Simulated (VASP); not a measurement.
# Si23ClO47 (a cell with a defect) in VASP: a series of runs, part 2 of 2

VASP 6.6.1.

**3. Single point, PBE**

The input, INCAR:

```
SYSTEM = Si23ClO47
  PREC = Accurate
  ENCUT = 520
  EDIFF = 1E-6
  ISMEAR = -1
  SIGMA = 0.01
  LREAL = Auto
  LASPH = .True.
  NELM = 120
  ALGO = Normal
  ISIF = 2
  LWAVE = .False.
  LCHARG = .False.
  GGA = PE
  NBANDS = 232
  NELECT = 382.0
  GGA_COMPAT = .False.
```

The input, KPOINTS:

```
regular mesh
0
Gamma
  1 1 1
  0 0 0
```

The input, POSCAR:

```
Si23ClO47
1.0
   10.0416380600      0.0000000000      0.0000000000
   -5.0208190300      8.6963136500      0.0000000000
    0.0000000000      0.0000000000     11.0185484200
Si O Cl
23 47 1
Direct
   -0.0020783860      0.2416160848      0.1672472640
    0.2632539132      0.2673139176      0.0010781213
    0.2299141938      0.0060450091      0.3382541105
    0.0098068889      0.2304808475      0.6696187849
    0.2434152692      0.0082302587      0.8300595175
   -0.0012796530      0.7323228738      0.1683787804
    0.2609291462      0.7652475442     -0.0038026422
    0.2329777744      0.5138052913      0.3276546460
    0.0010832944      0.7425071671      0.6693268814
    0.2583809752      0.7690598139      0.4993403234
    0.2366743600      0.5000372954      0.8319022150
    0.4959506825      0.2380261836      0.1713904316
    0.7536797509      0.2561490577      0.0015585465
    0.7378142712     -0.0011487004      0.3331428969
    0.5106107582      0.2345184184      0.6584201468
    0.7744881747      0.2575701992      0.5068399049
    0.7328272011     -0.0047213158      0.8338512342
    0.4977413036      0.7449545365      0.1616289138
    0.7575665425      0.7562162465      0.0001596004
    0.7427943235      0.4929340431      0.3391366430
    0.4955783108      0.7377549417      0.6642146156
    0.7609982223      0.7587079361      0.5004684806
    0.7334869499      0.4961612316      0.8308965184
    0.0752316764      0.3778178465      0.2685595092
    0.1246160285      0.2119664350      0.0999211324
    0.1775114774      0.1232061610      0.3887439426
    0.4191752468      0.2987716299      0.0705370486
    0.3667154443      0.0808320316      0.2347712325
    0.0763999204      0.3700109626      0.7720050542
    0.2956909863      0.4266814072      0.9368694063
    0.1388282105      0.1884194620      0.6311691641
    0.2139127099      0.1350181441      0.8980567448
    0.4559082479      0.2736165704      0.5334121540
    0.3813393385      0.0814964209      0.7312786529
    0.0794533191      0.8645995122      0.2700695056
    0.2888117710      0.9298064603      0.4420406974
    0.1260896302      0.7044788507      0.0987576799
    0.2007950035      0.6424313138      0.3892129316
    0.4239306323      0.8035284459      0.0577492579
    0.3604566109      0.5873244282      0.2197245565
    0.0829294428      0.8787407364      0.7691966822
    0.2902490038      0.9242395813      0.9352265944
    0.1255054845      0.7074617543      0.6036375062
    0.2078107597      0.6308374862      0.8942179552
    0.4163366607      0.7932141210      0.5616024233
    0.3694970358      0.5793014690      0.7288742705
    0.5850228062      0.3716306843      0.2716573591
    0.8002442362      0.4144332647      0.4405713717
    0.6192508244      0.2029240445      0.1032595614
    0.7064049282      0.1221687794      0.4037042246
    0.9145452155      0.2937604619      0.0659770919
    0.8707294224      0.0819762517      0.2302664630
    0.5785875559      0.3746238211      0.7601270727
    0.7834299526      0.4115149250      0.9326057891
    0.6559785564      0.2075658596      0.6215209102
    0.6985249315      0.1165523902      0.9049133630
    0.9387132371      0.2853460382      0.5577340025
    0.8631763702      0.0793100379      0.7314756653
    0.5780530369      0.8755289271      0.2663840926
    0.7903771938      0.9123302536      0.4295655829
    0.6229552259      0.7073929634      0.1016305969
    0.7125447362      0.6214501071      0.4024611739
    0.9132169047      0.7832907154      0.0673978632
    0.8755427041      0.5724434321      0.2343268350
    0.5732925230      0.8685060697      0.7696369785
    0.7912504735      0.9141018883      0.9329241387
    0.6258605448      0.7097751774      0.6012138684
    0.6996735864      0.6198357099      0.8997145521
    0.9184524118      0.7942873912      0.5682950420
    0.8758050449      0.5847607949      0.7362505137
    0.3178738617      0.4357267132      0.4574401455
```

Potentials or basis: VASP PAW PBE potentials, release 64 (Si, O, Cl).

Started as:

```sh
> cat potpaw_PBE.64/Si/POTCAR potpaw_PBE.64/O/POTCAR potpaw_PBE.64/Cl/POTCAR > POTCAR
> mpirun -np 1 vasp_gam > vasp.out
```

OUTCAR:

```text
SYSTEM = Si23ClO47
   PREC = Accurate
   ENCUT = 520
   EDIFF = 1E-6
   ISMEAR = -1
   LREAL = Auto
   LASPH = .True.
   NELM = 120
   ISIF = 2
   GGA = PE
   NELECT = 382.0

 ion  position               nearest neighbor table
   1  0.998  0.242  0.167-  52 1.62  25 1.62  24 1.63  51 1.63   8 3.12  13 3.12  14 3.12   2 3.14

   2  0.263  0.267  0.001-  32 1.63  27 1.63  30 1.63  25 1.63  11 3.10  12 3.12   1 3.14   5 3.14

   3  0.230  0.006  0.338-  26 1.61  36 1.64  35 1.65  28 1.65  10 3.09  12 3.12
   4  0.010  0.230  0.670-  31 1.61  58 1.64  57 1.65  29 1.66  16 3.09  11 3.09
[... 601 lines left out ...]
  in kB       14.8660861     20.5239604     14.7269832     -1.7604973     -0.7102693     -0.9837475
  external PRESSURE =      16.7056766 kB  Pullay stress =       0.0000000 kB

 VOLUME and BASIS-vectors are now :
 -----------------------------------------------------------------------------
  energy-cutoff  :      520.00
  volume of cell :      962.20
      direct lattice vectors                 reciprocal lattice vectors
    10.041638060  0.000000000  0.000000000     0.099585346  0.057495626  0.000000000
    -5.020819030  8.696313650  0.000000000     0.000000000  0.114991253  0.000000000
     0.000000000  0.000000000 11.018548420     0.000000000  0.000000000  0.090756056

 POSITION                                       TOTAL-FORCE (eV/Angst)
 -----------------------------------------------------------------------------------
      8.80766      2.10117      1.84282         0.005810     -0.007453      0.010643
      1.30137      2.32465      0.01188        -0.004537      0.008376      0.019990
      2.27836      0.05257      3.72707         0.085586     -0.073802     -0.036537
     -1.05873      2.00433      7.37823        -0.080702      0.005961      0.007473
      2.40297      0.07157      9.14605        -0.026620     -0.004887      0.021029
      6.35193      6.36851      1.85529         0.008945     -0.028320     -0.024647
[... 63 lines left out ...]
      5.85854      5.08526      8.11241        -0.013493      0.002372      0.001747
      1.00427      3.78922      5.04033        -0.048513      0.038377     -0.074493
 -----------------------------------------------------------------------------------
    total drift:                                0.002943     -0.000353     -0.007334

  FREE ENERGIE OF THE ION-ELECTRON SYSTEM (eV)
  ---------------------------------------------------
  free  energy   TOTEN  =      -543.3968083062 eV

  energy  without entropy=     -543.3626132183  energy(sigma->0) =     -543.37971076
```

OSZICAR:

```text
N       E                     dE             d eps       ncg     rms          rms(c)
DAV:   1     0.360126819095E+04    0.36013E+04   -0.22760E+05   472   0.161E+03
DAV:   2    -0.306339839838E+03   -0.39076E+04   -0.38100E+04   576   0.389E+02
DAV:   3    -0.612446147875E+03   -0.30611E+03   -0.30452E+03   536   0.118E+02
[... 34 lines left out ...]
DAV:  38    -0.543396812434E+03   -0.75761E-04   -0.34995E-05   432   0.113E-02    0.924E-02
DAV:  39    -0.543396807866E+03    0.45682E-05   -0.36001E-05   400   0.682E-03    0.844E-02
DAV:  40    -0.543396800395E+03    0.74713E-05   -0.59166E-05   352   0.488E-03    0.329E-02
DAV:  41    -0.543396808987E+03   -0.85925E-05   -0.59050E-06   304   0.452E-03    0.345E-02
DAV:  42    -0.543396808306E+03    0.68118E-06   -0.67115E-06   272   0.207E-03
   1 F= -.54339681E+03 E0= -.54337971E+03  d E =-.341951E-01
```

Run time: 18 min. Hardware: 1 thread of Intel Xeon Platinum 8259CL at 2.50GHz (Skylake/Cascade Lake), shared host; peak memory 1.1 GiB.

What came out:

* Free energy: -543.3968 eV
* Largest force: 0.143 eV/Å

Forces in eV/Å, atoms in the order of the input:
```
Si   0.006 -0.007  0.011
Si  -0.005  0.008  0.020
Si   0.086 -0.074 -0.037
Si  -0.081  0.006  0.007
Si  -0.027 -0.005  0.021
Si   0.009 -0.028 -0.025
Si   0.013  0.008  0.009
Si   0.056 -0.059  0.073
Si   0.008 -0.013  0.000
Si   0.015 -0.016 -0.005
Si  -0.003  0.020  0.014
Si   0.013  0.010 -0.008
Si   0.015  0.008  0.009
Si  -0.008 -0.011 -0.025
Si   0.029 -0.037  0.099
Si   0.003  0.016 -0.038
Si  -0.026 -0.006  0.026
Si   0.010 -0.018  0.010
Si   0.002  0.009  0.022
Si  -0.021 -0.003 -0.004
Si   0.004 -0.008 -0.003
Si   0.002  0.014 -0.012
Si   0.007  0.016  0.020
O    0.005 -0.010 -0.008
O    0.009  0.011 -0.022
O   -0.093  0.094  0.055
O    0.000 -0.014  0.008
O   -0.023 -0.010  0.021
O   -0.004 -0.030 -0.022
O   -0.016 -0.004 -0.011
O    0.096 -0.014 -0.016
O    0.019 -0.003 -0.002
O   -0.044  0.010 -0.095
O    0.014  0.030 -0.018
O    0.025  0.034  0.025
O   -0.023  0.010 -0.021
O   -0.005  0.014 -0.006
O   -0.006  0.035  0.026
O   -0.014 -0.010 -0.003
O   -0.004  0.011  0.001
O    0.008 -0.006 -0.006
O   -0.017  0.008 -0.023
O   -0.005  0.014  0.003
O    0.015 -0.008 -0.005
O    0.005 -0.011  0.010
O   -0.010  0.007 -0.003
O    0.015 -0.008 -0.009
O   -0.003 -0.015  0.000
O   -0.009  0.014  0.005
O    0.005  0.024  0.023
O   -0.013 -0.011 -0.005
O   -0.013  0.003  0.009
O    0.002 -0.026 -0.018
O   -0.019 -0.002 -0.015
O   -0.021  0.001  0.015
O    0.015  0.000 -0.004
O    0.016 -0.011  0.020
O    0.015  0.032 -0.015
O    0.015  0.003  0.000
O   -0.003 -0.016  0.011
O    0.012  0.012 -0.014
O    0.009  0.006  0.012
O    0.001 -0.014  0.006
O   -0.015  0.000  0.018
O    0.011 -0.005 -0.007
O   -0.016  0.001 -0.021
O    0.000  0.010 -0.010
O    0.019 -0.007 -0.007
O   -0.001 -0.018  0.009
O   -0.013  0.002  0.002
Cl  -0.049  0.038 -0.074
```

Caveat: the k points lie up to 0.72 Å⁻¹ apart; the cell carries a net charge on a neutralising background, which shifts energy and pressure; the cell is charged against a uniform background, so pressure and absolute levels hang on convention.

**4. Single point, PBE**

The input, INCAR:

```
PREC = Accurate
ENCUT = 520
EDIFF = 1E-6
ISMEAR = -1
SIGMA = 0.01
LREAL = Auto
LASPH = T
NELM = 120
ALGO = Normal
ISIF = 2
LWAVE = F
LCHARG = F
GGA = PE
NBANDS = 232
NELECT = 384.0
GGA_COMPAT = F
```

The input, KPOINTS:

```
Automatic mesh
0
Gamma
  1 1 1
```

The input, POSCAR:

```
Si23ClO47
1.0
   10.0416380575      0.0000000000      0.0000000000
   -5.0208190287      8.6963136534      0.0000000000
    0.0000000000      0.0000000000     11.0185484178
Si O Cl
23 47 1
Direct
    0.0003608003      0.2428663802      0.1717665834
    0.2661884357      0.2702403058      0.0014188486
    0.2200550274      0.0093882053      0.3280986439
    0.0218891363      0.2272340262      0.6753303025
    0.2508276637      0.0181224530      0.8200697570
   -0.0108962418      0.7225745753      0.1697507635
    0.2564663213      0.7674364640     -0.0086928706
    0.2346239199      0.5156196092      0.3326791850
    0.0017071566      0.7463895104      0.6695317632
    0.2579129124      0.7804795379      0.4955821313
    0.2320759173      0.4961032777      0.8291988673
    0.4889048271      0.2279278459      0.1724829826
    0.7562143667      0.2589617005      0.0031886869
    0.7380379161     -0.0027654451      0.3345533801
    0.5264562846      0.2495199146      0.6524209730
    0.7844177860      0.2554342981      0.5146413958
    0.7334363980     -0.0022538340      0.8320071676
    0.4913589182      0.7479901488      0.1620422306
    0.7531832389      0.7577621676      0.0023863794
    0.7382566259      0.4779198115      0.3441218527
    0.4904848312      0.7410850205      0.6618836550
    0.7541632550      0.7497449256      0.4988171459
    0.7398086844      0.4986882969      0.8359122944
    0.0766900713      0.3808396333      0.2712199683
    0.1211391359      0.2167349513      0.0928199175
    0.1699955145      0.1302192981      0.3472107168
    0.4180881813      0.3043165249      0.0788699008
    0.3618424452      0.0618411589      0.2236254141
    0.0656652206      0.3706277022      0.7772669834
    0.3012453257      0.4274130250      0.9311325370
    0.1563783532      0.1956857851      0.6585018976
    0.2221006032      0.1335554711      0.9050274939
    0.5027878628      0.3145777380      0.5323656122
    0.3878736684      0.0917598498      0.7219471007
    0.0755780575      0.8431589617      0.2754734426
    0.2827899876      0.9395953770      0.4406945725
    0.1134063400      0.7032186229      0.0866546067
    0.2048164961      0.6491130085      0.3889874318
    0.4158432524      0.8082541603      0.0615107502
    0.3572738691      0.5898849399      0.2203452426
    0.0862028651      0.8862847419      0.7650573267
    0.2943642904      0.9232365748      0.9209539524
    0.1239703508      0.7118733860      0.6001757443
    0.2093577644      0.6286411353      0.8955594305
    0.4150954709      0.8039718130      0.5616101270
    0.3622016281      0.5823555986      0.7243649168
    0.5816024357      0.3530868220      0.2776456334
    0.8144279585      0.4100994455      0.4389368766
    0.6137782892      0.2010609654      0.0970037792
    0.7084041726      0.1157541892      0.4129523609
    0.9120467404      0.2945611110      0.0737241166
    0.8687391174      0.0826509022      0.2309852861
    0.5859151955      0.3719189552      0.7712534689
    0.7949571310      0.4204245962      0.9394919586
    0.6714489692      0.2109745751      0.6319752614
    0.7040462889      0.1218347709      0.9043580340
    0.9496008400      0.2797362677      0.5586215399
    0.8626465415      0.0757765994      0.7305361364
    0.5769895148      0.8789955785      0.2656382302
    0.7870988307      0.9003786924      0.4222124913
    0.6124286435      0.7075675375      0.0979392092
    0.7122176435      0.6115980890      0.4037286813
    0.9034876131      0.7844087001      0.0768135051
    0.8633658342      0.5593150370      0.2309288380
    0.5719497813      0.8681500039      0.7702411497
    0.7877011062      0.9149645939      0.9342192106
    0.6183602431      0.7108286278      0.5968792400
    0.7031266816      0.6223722230      0.9024323495
    0.9090658828      0.7892146372      0.5717570771
    0.8826708459      0.5904735662      0.7419978463
    0.3225390653      0.4387727702      0.4574534185
```

Started as:

```sh
> cat potpaw_PBE.64/Si/POTCAR potpaw_PBE.64/O/POTCAR potpaw_PBE.64/Cl/POTCAR > POTCAR
> mpirun -np 1 vasp_gam > vasp.out
```

It took 8 min on 1 thread of Intel Xeon Platinum 8259CL at 2.50GHz (Skylake/Cascade Lake), shared host; peak memory 1 GiB.

It converged, with:

```yaml
Free_energy: -538.8339 eV
Largest_force: 0.181 eV/Å
```

Forces on the atoms (eV/Å):
```
Si   0.012 -0.008  0.011
Si  -0.012 -0.007 -0.008
Si   0.110 -0.110  0.006
Si  -0.153  0.009  0.004
Si  -0.031  0.001  0.027
Si   0.004 -0.022 -0.031
Si   0.004  0.002  0.007
Si   0.039 -0.063  0.065
Si  -0.001 -0.008  0.003
Si   0.022 -0.022 -0.011
Si   0.022  0.033  0.022
Si   0.020  0.027 -0.010
Si   0.014  0.015  0.014
Si  -0.006 -0.003 -0.026
Si   0.027 -0.078  0.136
Si  -0.002  0.012 -0.053
Si  -0.034 -0.011  0.019
Si   0.007 -0.006  0.011
Si  -0.007  0.006  0.002
Si  -0.025  0.001 -0.017
Si  -0.007 -0.007 -0.006
Si   0.005  0.015  0.013
Si   0.019  0.024  0.030
O    0.013  0.000 -0.003
O    0.005  0.018 -0.006
O   -0.120  0.123  0.021
O    0.011 -0.007  0.010
O   -0.033 -0.043  0.034
O   -0.023 -0.044 -0.024
O   -0.015 -0.001 -0.012
O    0.178 -0.028 -0.017
O    0.018  0.003 -0.001
O   -0.050  0.072 -0.141
O    0.020  0.037 -0.019
O    0.024  0.043  0.025
O   -0.031  0.024 -0.039
O   -0.007  0.015 -0.002
O   -0.001  0.023  0.018
O   -0.007 -0.011 -0.005
O   -0.011  0.007  0.008
O    0.010 -0.004 -0.003
O   -0.025  0.006 -0.019
O   -0.003  0.011 -0.005
O    0.014  0.007 -0.003
O    0.009 -0.009  0.016
O   -0.008  0.001  0.009
O    0.018 -0.005 -0.008
O   -0.001 -0.016  0.012
O   -0.006  0.011  0.002
O    0.006  0.018  0.018
O   -0.012 -0.018 -0.010
O   -0.018 -0.004  0.011
O   -0.009 -0.038 -0.038
O   -0.021 -0.005 -0.019
O   -0.033  0.001  0.032
O    0.016  0.002 -0.004
O    0.029 -0.002  0.027
O    0.026  0.042 -0.031
O    0.013 -0.001 -0.005
O   -0.019 -0.016 -0.001
O    0.014  0.013 -0.010
O    0.016  0.002  0.007
O    0.025 -0.022  0.018
O   -0.011 -0.008  0.009
O    0.017  0.000 -0.004
O   -0.014 -0.004 -0.007
O    0.009  0.013 -0.015
O    0.016 -0.001  0.001
O   -0.008 -0.018  0.006
O   -0.016  0.006  0.006
Cl  -0.033  0.007 -0.049
```

Levels at points of the mesh, in eV from the Fermi level:
```csv
k point,band 190,band 191,band 192,band 193,band 194,band 195
"(0.00, 0.00, 0.00)",-0.38,-0.36,-0.34,2.85,4.70,4.73
```

Caveat: the k points lie up to 0.72 Å⁻¹ apart; the cell carries a net charge on a neutralising background, which shifts energy and pressure; the cell is charged against a uniform background, so pressure and absolute levels hang on convention.
